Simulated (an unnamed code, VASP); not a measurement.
## Two plane-wave programs on ZrGa2S2

```
Zr Ga S
1.0
     4.55619    0.00000    0.00000
     0.00000    4.55619    0.00000
     0.00000    0.00000    5.41916
Zr Ga S
1 2 2
Direct
  0.50000 0.50000 0.55118
  0.50000 0.00000 0.91714
  0.00000 0.50000 0.91714
  0.50000 0.00000 0.35105
  0.00000 0.50000 0.35105
```

Alike in both runs: task relaxation of cell and atoms; functional PBE; k mesh 8 × 8 × 8; occupations gaussian, width 0.1 eV; no spin polarisation.

|  | VASP | unnamed code |
| --- | --- | --- |
| version | VASP 6.6.1 | unnamed code |
| potentials or method | VASP PAW PBE potentials, release 64 (Zr_sv, Ga_d, S) | scalar-relativistic, plane waves, PAW |
| plane-wave cutoff (eV) | 600 | 420 |
| valence electrons in the cell | 50 | 50 |

```csv
,VASP,unnamed code,unnamed code less VASP
"gap on the k mesh at the Fermi level, each at its own relaxed structure (eV)",none,none,-
relaxed volume (Å³/atom),22.54,22.53,-0.010
relaxed length of the cell vector where the two differ most in proportion (Å),4.555,4.555,-0.0007
```

A gap of «none» marks a metal or a gap that the smearing closes.

How long it took:

|  | VASP | unnamed code |
| --- | --- | --- |
| wall time | not given | 90 s |
| run on | 1 core | 1 thread |
| processor | virtual AMD Turin | Arm Neoverse V2 |
| launch command | `mpirun -np 1 vasp_std > vasp.out` | `dft run input.yaml --threads 1 --pin off --max-ram 2560MiB --backend cpu --events-out ev --progress --plain --runs-dir out` |

Each run was timed once on a host shared with other jobs, which can slow it. The unnamed code's time covers its whole relaxation, of 4 steps. The unnamed code was a development build. These times show the scale of the cost.
